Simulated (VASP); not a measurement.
Set up this calculation in VASP 6.6.1, as the native input.

```yaml
Task: single point
Functional: LDA
Potentials_or_basis: VASP PAW LDA potentials, release 64 (Si, O)
Cutoff: 600 eV
k_mesh: 4 × 4 × 4
Occupations: methfessel-paxton, width 0.05 eV
Spin: no spin polarisation
Dipole_correction: no
Further_INCAR_settings: ALGO = Normal; EDIFF = 1e-06; NBANDS = 44
```

The structure of SiO2 lies in POSCAR:

```
SiO2
1.0
    4.9539410451     -0.0015008521     -0.0006983442
   -0.0015008521      4.9541665691      0.0001787405
   -0.0009709183      0.0002485056      6.8899983059
Si O
4 8
Direct
    0.3033416260      0.3030630445      0.0000213271
    0.1966870953      0.8029971414      0.2500373932
    0.6966796375      0.6969270300      0.4999975825
    0.8032205306      0.1969680969      0.7499311637
    0.2394923893      0.1105792070      0.1823438218
    0.3887194945      0.7363661482      0.4321067098
    0.7608043227      0.8892913924      0.6823466788
    0.6111186111      0.2638274854      0.9318224489
    0.7392833023      0.3892938650      0.5675537308
    0.8887268229      0.7636677691      0.3179782093
    0.2608324687      0.6105894762      0.0677984779
    0.1110936991      0.2364293441      0.8180624562
```

These files were run (other wordings do the same):

INCAR

```
SYSTEM = SiO2
PREC     = Accurate       ! precision mode
ENCUT    = 600            ! plane-wave cutoff, eV
EDIFF    = 1E-6           ! SCF threshold, eV
ISMEAR   = 1              ! smearing method
SIGMA    = 0.05           ! smearing width, eV
LREAL    = .FALSE.        ! projectors in reciprocal space
LASPH    = .TRUE.         ! aspherical terms in the spheres
NELM     = 120            ! most SCF steps
ALGO     = Normal         ! electronic algorithm
ISIF     = 2              ! what is computed and relaxed
LWAVE    = .FALSE.        ! write WAVECAR
LCHARG   = .FALSE.        ! write CHGCAR
NBANDS   = 44             ! bands
GGA_COMPAT= .FALSE.
```

KPOINTS

```
regular mesh
0
G
  4 4 4
  0 0 0
```

Potentials or basis: VASP PAW LDA potentials, release 64 (Si, O).

Run with:

```sh
$ cat potpaw_LDA.64/Si/POTCAR potpaw_LDA.64/O/POTCAR > POTCAR
$ mpirun -np 1 vasp_std > vasp.out
```

It gave:

```yaml
Pressure: 0.3 GPa
Largest_force: 0.027 eV/Å
Band_gap_on_the_k_mesh: 5.55 eV
```

Run time: 5.7 min on 1 thread of Oxide Virtual Turin-like Processor, on a shared host, peak memory 0.34 GiB.
